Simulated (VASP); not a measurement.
# SrVO3 (Pm-3m) in VASP: notebook

SrVO3 is run at these levels: r2SCAN; tasks: single point.

All numbers are computed with VASP 6.6.1; they aren't measurements. Logs are shortened: lines on timing, memory, paths and dates and some standing lists are left out, and cuts for length are marked.

**1. The cell of the first run**

Symmetry: Pm-3m, No. 221, cubic system. The conventional cell has a = 3.841 Å, b = 3.841 Å, c = 3.841 Å, α = 90.00°, β = 90.00°, γ = 90.00°. Within 2.5 Å of V (site symmetry m-3m) lie 6 O at 1.92 Å. O (site symmetry 4/mmm) has 2 V at 1.92 Å within 2.5 Å. Sr (site symmetry m-3m) has 12 O at 2.72 Å and 8 V at 3.33 Å within 3.6 Å.

**2. Single point, r2SCAN**

POSCAR reads:

```
SrVO3
1.0
    3.8413954800      0.0000000000      0.0000000000
    0.0000000000      3.8413954800      0.0000000000
    0.0000000000      0.0000000000      3.8413954800
V O Sr
1 3 1
Direct
    0.0000000000      0.0000000000      0.0000000000
    0.5000000000      0.0000000000      0.0000000000
    0.0000000000      0.5000000000      0.0000000000
    0.0000000000      0.0000000000      0.5000000000
    0.5000000000      0.5000000000      0.5000000000
```

INCAR.step1 reads:

```
  ALGO = Normal
  EDIFF = 1E-4
  ENCUT = 520
  GGA = PE
  ISMEAR = -1
  LASPH = T
  LCHARG = F
  LREAL = F
  LWAVE = T
  NBANDS = 28
  NELM = 100
  PREC = Accurate
  SIGMA = 0.1
```

INCAR.step2 reads:

```
  ALGO = Normal
  EDIFF = 1E-7
  ENCUT = 520
  ISIF = 2
  ISMEAR = -1
  ISTART = 1
  LASPH = T
  LCHARG = F
  LMIXTAU = T
  LREAL = F
  LWAVE = F
  METAGGA = R2SCAN
  NBANDS = 28
  NELM = 100
  PREC = Accurate
  SIGMA = 0.1
```

KPOINTS reads:

```
k-points
0
Gamma
  6 6 6
```

Potentials or basis: VASP PAW PBE potentials, release 64 (V_sv, O, Sr_sv).

On the command line:

```sh
cat potpaw_PBE.64/V_sv/POTCAR potpaw_PBE.64/O/POTCAR potpaw_PBE.64/Sr_sv/POTCAR > POTCAR
cp INCAR.step1 INCAR
mpirun -np 1 vasp_std > vasp.out
cp INCAR.step2 INCAR
mpirun -np 1 vasp_std > vasp.out
```

OUTCAR:

```text
EDIFF = 1E-7
   ENCUT = 520
   ISIF = 2
   ISMEAR = -1
   ISTART = 1
   LASPH = T
   LREAL = F
   METAGGA = R2SCAN
   NELM = 100
   PREC = Accurate

 ion  position               nearest neighbor table
   1  0.000  0.000  0.000-   2 1.92   3 1.92   4 1.92   4 1.92   3 1.92   2 1.92   5 3.33   5 3.33
                             5 3.33   5 3.33   5 3.33   5 3.33   5 3.33   5 3.33
   2  0.500  0.000  0.000-   1 1.92   1 1.92   5 2.72   5 2.72   5 2.72   5 2.72
   3  0.000  0.500  0.000-   1 1.92   1 1.92   5 2.72   5 2.72   5 2.72   5 2.72
   4  0.000  0.000  0.500-   1 1.92   1 1.92   5 2.72   5 2.72   5 2.72   5 2.72
   5  0.500  0.500  0.500-   2 2.72   3 2.72   4 2.72   2 2.72   3 2.72   2 2.72   4 2.72   2 2.72
                             3 2.72   4 2.72   3 2.72   4 2.72   1 3.33   1 3.33   1 3.33   1 3.33

  LATTYP: Found a simple cubic cell.
 ALAT       =     3.8413954800

  Lattice vectors:

 A1 = (   3.8413954800,   0.0000000000,   0.0000000000)
 A2 = (   0.0000000000,   3.8413954800,   0.0000000000)
 A3 = (   0.0000000000,   0.0000000000,   3.8413954800)

Analysis of symmetry for initial positions (statically):
=====================================================================
 Subroutine PRICEL returns:
 Original cell was already a primitive cell.

 Routine SETGRP: Setting up the symmetry group for a
 simple cubic supercell.

 Subroutine GETGRP returns: Found 48 space group operations
 (whereof 48 operations were pure point group operations)
 out of a pool of 48 trial point group operations.

The static configuration has the point symmetry O_h .

Analysis of symmetry for dynamics (positions and initial velocities):
=====================================================================
 Subroutine PRICEL returns:
 Original cell was already a primitive cell.

 Routine SETGRP: Setting up the symmetry group for a
 simple cubic supercell.

 Subroutine GETGRP returns: Found 48 space group operations
 (whereof 48 operations were pure point group operations)
 out of a pool of 48 trial point group operations.

The dynamic configuration has the point symmetry O_h .

 Subroutine INISYM returns: Found 48 space group operations
 (whereof 48 operations are pure point group operations),
 and found     1 'primitive' translations

----------------------------------------------------------------------------------------

                                     Primitive cell

  volume of cell :      56.6849

  direct lattice vectors                    reciprocal lattice vectors
     3.841395480  0.000000000  0.000000000     0.260322064  0.000000000  0.000000000
     0.000000000  3.841395480  0.000000000     0.000000000  0.260322064  0.000000000
     0.000000000  0.000000000  3.841395480     0.000000000  0.000000000  0.260322064

  length of vectors
     3.841395480  3.841395480  3.841395480     0.260322064  0.260322064  0.260322064

  position of ions in fractional coordinates (direct lattice)
     0.000000000  0.000000000  0.000000000
     0.500000000  0.000000000  0.000000000
     0.000000000  0.500000000  0.000000000
     0.000000000  0.000000000  0.500000000
     0.500000000  0.500000000  0.500000000

  ion indices of the primitive-cell ions
   primitive index   ion index
                 1           1
                 2           2
                 3           3
                 4           4
                 5           5

----------------------------------------------------------------------------------------

 KPOINTS: k-points

Automatic generation of k-mesh.
 Grid dimensions read from file:
 generate k-points for:    6    6    6

 Generating k-lattice:

  Cartesian coordinates                     Fractional coordinates (reciprocal lattice)
     0.043387011  0.000000000  0.000000000     0.166666667  0.000000000  0.000000000
     0.000000000  0.043387011  0.000000000     0.000000000  0.166666667  0.000000000
     0.000000000  0.000000000  0.043387011     0.000000000  0.000000000  0.166666667

  Length of vectors
     0.043387011  0.043387011  0.043387011

  Shift w.r.t. Gamma in fractional coordinates (k-lattice)
     0.000000000  0.000000000  0.000000000

 Subroutine IBZKPT returns following result:
 ===========================================

 Found     20 irreducible k-points:

 Following reciprocal coordinates:
            Coordinates               Weight
  0.000000  0.000000  0.000000      1.000000
  0.166667  0.000000  0.000000      6.000000
  0.333333  0.000000  0.000000      6.000000
  0.500000  0.000000  0.000000      3.000000
  0.166667  0.166667  0.000000     12.000000
  0.333333  0.166667  0.000000     24.000000
[... 12 lines left out ...]
  0.500000  0.500000  0.333333      6.000000
  0.500000  0.500000  0.500000      1.000000
   k-points           NKPTS =     20   k-points in BZ     NKDIM =     20   number of bands    NBANDS=     28
   number of dos      NEDOS =    301   number of ions     NIONS =      5
   total plane-waves  NPLWV =  27000
   dimension x,y,z NGX =    30 NGY =   30 NGZ =   30
   dimension x,y,z NGXF=    60 NGYF=   60 NGZF=   60
   ions per type =               1   3   1
   NGX,Y,Z   is equivalent  to a cutoff of  12.98, 12.98, 12.98 a.u.
   NGXF,Y,Z  is equivalent  to a cutoff of  25.97, 25.97, 25.97 a.u.
 SYSTEM =  unknown system
   PREC   = accura    normal or accurate (medium, high low for compatibility)
   ISTART =      1    job   : 0-new  1-cont  2-samecut
   ICHARG =      0    charge: 1-file 2-atom 10-const
   ISPIN  =      1    spin polarized calculation?
   LNONCOLLINEAR =      F non collinear calculations
   LSORBIT =      F    spin-orbit coupling
   LASPH  =      T    aspherical Exc in radial PAW
   ENCUT  =  520.0 eV  38.22 Ry    6.18 a.u.   7.14  7.14  7.14*2*pi/ulx,y,z
   NELM   =    100;   NELMIN=  2; NELMDL=  0     # of ELM steps
   EDIFF  = 0.1E-06   stopping-criterion for ELM
   LREAL  =      F    real-space projection
   EDIFFG = 0.1E-05   stopping-criterion for IOM
   NSW    =      0    number of steps for IOM
   IBRION =     -1    ionic relax: 0-MD 1-quasi-New 2-CG
   NFREE  =      0    steps in history (QN), initial steepest desc. (CG)
   ISIF   =      2    stress and relaxation
   ISYM   =      2    0-nonsym 1-usesym 2-fastsym
   POTIM  = 0.5000    time-step for ionic-motion
   TEBEG  =    0.0;   TEEND  =   0.0 temperature during run
   PSTRESS=    0.0 pullay stress
   NELECT =      41.0000    total number of electrons
   NUPDOWN=      -1.0000    fix difference up-down
   EMIN   =  10.00;   EMAX   =-10.00  energy-range for DOS
   EFERMI =   0.00;   METHOD = LEGACY
   ISMEAR =    -1;   SIGMA  =   0.10  broadening in eV -4-tet -1-fermi 0-gaus
   EFERMI_NEDOS =   21; number of points for ismear=-14 and -15
   IALGO  =     38    algorithm
   IMIX   =      4    mixing-type and parameters
     AMIX     =   0.40;   BMIX     =  1.00
     AMIX_MAG =   1.60;   BMIX_MAG =  1.00
  volume/ion in A,a.u.               =      11.34        76.51
  Fermi-wavevector in a.u.,A,eV,Ry     =   1.469537  2.777022 29.382299  2.159538
  Thomas-Fermi vector in A             =   2.584902
   LORBIT       =      0    0 simple, 1 ext, 2 COOP (PROOUT), +10 PAW based schemes
   METAGGA = R2SCAN    functional components
   LHFCALC =     F    Hartree Fock is set to
   AEXX    =    0.0000 exact exchange contribution
   IVDW    =     0    specifies the selected vdW correction
   LEPSILON=     F    determine dielectric tensor
   LRPA    =     F    only Hartree local field effects (RPA)
 non-spin polarized calculation
  energy-cutoff  :      520.00
  volume of cell :       56.68
 maximum number of plane-waves:      1568
 NGX is ok and might be reduce to    30
   NGX = 15   NGY = 15   NGZ = 15

 number of electron      41.0000017 magnetization

 Free energy of the ion-electron system (eV)
  ---------------------------------------------------
  ext. energy  EPLUGINS =         0.00000000
  ---------------------------------------------------
  free energy    TOTEN  =       -62.37561505 eV

  energy without entropy =      -62.31349667  energy(sigma->0) =      -62.34455586

 E-fermi :   6.1768     XC(G=0): -12.2702

 val. band max:        6.1523147291   @ k =   0.1667   0.1667   0.1667
 cond. band min:       6.1924705271   @ k =   0.1667   0.1667   0.0000
 fundamental gap:      0.0401557981
 Fermi energy:         6.1768151244

 k-point     1 :       0.0000    0.0000    0.0000
  band No.  band energies     occupation
      1     -62.3930      2.00000
      2     -35.0905      2.00000
      3     -35.0905      2.00000
      4     -35.0905      2.00000
      5     -29.6668      2.00000
      6     -14.7962      2.00000
[... 20 lines left out ...]
     27      10.1068      0.00000
     28      11.6081      0.00000

 k-point     2 :       0.1667    0.0000    0.0000
  band No.  band energies     occupation
      1     -62.3928      2.00000
      2     -35.1004      2.00000
      3     -35.0901      2.00000
      4     -35.0901      2.00000
      5     -29.6587      2.00000
      6     -14.7923      2.00000
[... 20 lines left out ...]
     27      10.6032      0.00000
     28      12.2570      0.00000

 k-point     3 :       0.3333    0.0000    0.0000
  band No.  band energies     occupation
      1     -62.3924      2.00000
      2     -35.1201      2.00000
      3     -35.0893      2.00000
      4     -35.0893      2.00000
      5     -29.6424      2.00000
      6     -14.8591      2.00000
[... 20 lines left out ...]
     27      11.7182      0.00000
     28      13.0191      0.00000

 k-point     4 :       0.5000    0.0000    0.0000
  band No.  band energies     occupation
      1     -62.3922      2.00000
      2     -35.1299      2.00000
      3     -35.0889      2.00000
      4     -35.0889      2.00000
      5     -29.6343      2.00000
      6     -14.9184      2.00000
[... 20 lines left out ...]
     27      12.4033      0.00000
     28      12.9683      0.00000

 k-point     5 :       0.1667    0.1667    0.0000
  band No.  band energies     occupation
      1     -62.3926      2.00000
      2     -35.1001      2.00000
      3     -35.0997      2.00000
      4     -35.0897      2.00000
      5     -29.6512      2.00000
      6     -14.7491      2.00000
[... 20 lines left out ...]
     27      11.0673      0.00000
     28      12.6178      0.00000

 k-point     6 :       0.3333    0.1667    0.0000
  band No.  band energies     occupation
      1     -62.3922      2.00000
      2     -35.1195      2.00000
      3     -35.0990      2.00000
      4     -35.0889      2.00000
      5     -29.6361      2.00000
      6     -14.7374      2.00000
[... 339 lines left out ...]
      5     -29.6059      2.00000
      6     -14.0729      2.00000
[... 20 lines left out ...]
     27      12.7701      0.00000
     28      12.7701      0.00000

 k-point    18 :       0.5000    0.3333    0.3333
  band No.  band energies     occupation
      1     -62.3910      2.00000
      2     -35.1263      2.00000
      3     -35.1163      2.00000
      4     -35.1162      2.00000
      5     -29.6000      2.00000
      6     -13.9002      2.00000
[... 20 lines left out ...]
     27      12.6719      0.00000
     28      12.6833      0.00000

 k-point    19 :       0.5000    0.5000    0.3333
  band No.  band energies     occupation
      1     -62.3908      2.00000
      2     -35.1257      2.00000
      3     -35.1257      2.00000
      4     -35.1158      2.00000
      5     -29.5943      2.00000
      6     -13.5972      2.00000
[... 20 lines left out ...]
     27      12.4485      0.00000
     28      12.4485      0.00000

 k-point    20 :       0.5000    0.5000    0.5000
  band No.  band energies     occupation
      1     -62.3906      2.00000
      2     -35.1253      2.00000
      3     -35.1253      2.00000
      4     -35.1253      2.00000
      5     -29.5886      2.00000
      6     -13.4329      2.00000
[... 20 lines left out ...]
     27      11.8987      0.00000
     28      11.8987      0.00000

------------------------ aborting loop because EDIFF is reached ----------------------------------------

  FORCE on cell =-STRESS in cart. coord.  units (eV):
  Direction    XX          YY          ZZ          XY          YZ          ZX
  --------------------------------------------------------------------------------------
  -------------------------------------------------------------------------------------
  Total       -0.3609410     -0.3609410     -0.3609410      0.0000000     -0.0000000      0.0000000
  in kB      -10.2018698    -10.2018698    -10.2018698      0.0000000     -0.0000000      0.0000000
  external PRESSURE =     -10.2018698 kB  Pullay stress =       0.0000000 kB

 VOLUME and BASIS-vectors are now :
 -----------------------------------------------------------------------------
  energy-cutoff  :      520.00
  volume of cell :       56.68
      direct lattice vectors                 reciprocal lattice vectors
     3.841395480  0.000000000  0.000000000     0.260322064  0.000000000  0.000000000
     0.000000000  3.841395480  0.000000000     0.000000000  0.260322064  0.000000000
     0.000000000  0.000000000  3.841395480     0.000000000  0.000000000  0.260322064

 POSITION                                       TOTAL-FORCE (eV/Angst)
 -----------------------------------------------------------------------------------
      0.00000      0.00000      0.00000         0.000000      0.000000      0.000000
      1.92070      0.00000      0.00000         0.000000      0.000000      0.000000
      0.00000      1.92070      0.00000         0.000000      0.000000      0.000000
      0.00000      0.00000      1.92070         0.000000      0.000000      0.000000
      1.92070      1.92070      1.92070         0.000000      0.000000      0.000000
 -----------------------------------------------------------------------------------
    total drift:                                0.000000     -0.000000      0.000000

  FREE ENERGIE OF THE ION-ELECTRON SYSTEM (eV)
  ---------------------------------------------------
  free  energy   TOTEN  =       -62.3756150458 eV

  energy  without entropy=      -62.3134966742  energy(sigma->0) =      -62.34455586
```

Run time: 90 s. Hardware: 1 thread of Oxide Virtual Turin-like, shared host; peak memory 0.16 GiB.

What came out:

```
Free energy            : -62.3756 eV
Pressure               : -1.0 GPa
Band gap on the k mesh : zero (an odd number of electrons rules out a gap without spin polarisation)
```

Levels at points of the mesh, in eV from the Fermi level:
```tsv
k point	band 18	band 19	band 20	band 21	band 22	band 23
(0.00, 0.00, 0.00)	-2.64	-2.64	-2.64	-0.87	-0.87	-0.87
(0.50, 0.00, 0.00)	-4.34	-3.09	-3.09	-0.75	1.03	1.03
(0.50, 0.50, 0.00)	-3.87	-3.87	-2.33	1.01	1.01	1.40
(0.50, 0.50, 0.50)	-2.23	-2.23	-2.23	1.62	1.62	1.62
```

Caveat: the PAW data sets were made with another functional, which shifts forces and pressure a little; an odd number of electrons without spin polarisation forces a metal; a magnetic or distorted state may lie lower; the run has no spin polarisation; semilocal functionals often make such compounds metallic where correlation or magnetic order opens a gap, which also shifts bond lengths.

**3. Single point, r2SCAN, collinear spin, ferromagnetic start**

POSCAR is that of step 2.

INCAR.step1 reads:

```
SYSTEM = SrVO3
PREC = Accurate ; ENCUT = 520
ISMEAR = -1 ; SIGMA = 0.1
LREAL = .FALSE. ; LASPH = .TRUE.
NELM = 150 ; ISPIN = 2
MAGMOM = 2 0 0 0 0 ; LMAXMIX = 4
NBANDS = 32 ; GGA = PE
ALGO = Normal ; EDIFF = 1E-4
LWAVE = .TRUE. ; LCHARG = .FALSE.
```

INCAR.step2 reads:

```
SYSTEM = SrVO3
PREC = Accurate ; ENCUT = 520
EDIFF = 1E-6 ; ISMEAR = -1
SIGMA = 0.1 ; LREAL = .FALSE.
LASPH = .TRUE. ; NELM = 150
ALGO = Normal ; ISIF = 2
LWAVE = .FALSE. ; LCHARG = .FALSE.
ISPIN = 2 ; MAGMOM = 2 0 0 0 0
LORBIT = 11 ; LMAXMIX = 4
METAGGA = R2SCAN ; LMIXTAU = .TRUE.
NBANDS = 32 ; ISTART = 1
```

KPOINTS reads:

```
regular mesh
0
G
  6 6 6
  0 0 0
```

Potentials or basis: VASP PAW PBE potentials, release 64 (V_sv, O, Sr_sv).

On the command line:

```sh
cat potpaw_PBE.64/V_sv/POTCAR potpaw_PBE.64/O/POTCAR potpaw_PBE.64/Sr_sv/POTCAR > POTCAR
cp INCAR.step1 INCAR
mpirun -np 1 vasp_std > vasp.out
cp INCAR.step2 INCAR
mpirun -np 1 vasp_std > vasp.out
```

It took 4 min on 1 thread of Oxide Virtual Turin-like, shared host; peak memory 0.2 GiB.

The run converged. Its results:

| Property | Result |
| --- | --- |
| Free energy | -62.4324 eV |
| Pressure | 0.7 GPa |
| Net moment | 0.94 μB per cell |
| Site moments | V +0.95; O -0.03; Sr +0.00 μB |
| Valence electrons inside the program's atomic spheres | V 11.51; O 5.09; Sr 8.09 |

Levels at points of the mesh, in eV from the Fermi level:
Spin up:
```csv
k point,band 18,band 19,band 20,band 21,band 22,band 23
"(0.00, 0.00, 0.00)",-2.52,-2.52,-2.52,-1.54,-1.54,-1.54
"(0.50, 0.00, 0.00)",-4.23,-2.98,-2.98,-1.44,0.48,0.48
"(0.50, 0.50, 0.00)",-3.77,-3.77,-2.21,0.44,0.44,0.77
"(0.50, 0.50, 0.50)",-2.11,-2.11,-2.11,1.01,1.01,1.01
```
Spin down:
| k point | band 16 | band 17 | band 18 | band 19 | band 20 | band 21 | band 22 | band 23 | band 24 | band 25 |
| --- | --- | --- | --- | --- | --- | --- | --- | --- | --- | --- |
| (0.00, 0.00, 0.00) | -3.43 | -3.43 | -2.57 | -2.57 | -2.57 | -0.01 | -0.01 | -0.01 | 1.75 | 1.75 |
| (0.50, 0.00, 0.00) | -4.57 | -4.57 | -4.27 | -3.03 | -3.03 | 0.13 | 1.76 | 1.82 | 1.82 | 4.13 |
| (0.50, 0.50, 0.00) | -5.12 | -4.28 | -3.79 | -3.79 | -2.26 | 1.82 | 1.82 | 2.25 | 2.82 | 6.03 |
| (0.50, 0.50, 0.50) | -5.99 | -5.99 | -2.16 | -2.16 | -2.16 | 2.46 | 2.46 | 2.46 | 5.82 | 5.82 |

Caveat: the PAW data sets were made with another functional, which shifts forces and pressure a little; semilocal functionals often make such compounds metallic where correlation or magnetic order opens a gap, which also shifts bond lengths.

The gap in the log of VASP goes by the Fermi energy; the results here count the filled bands.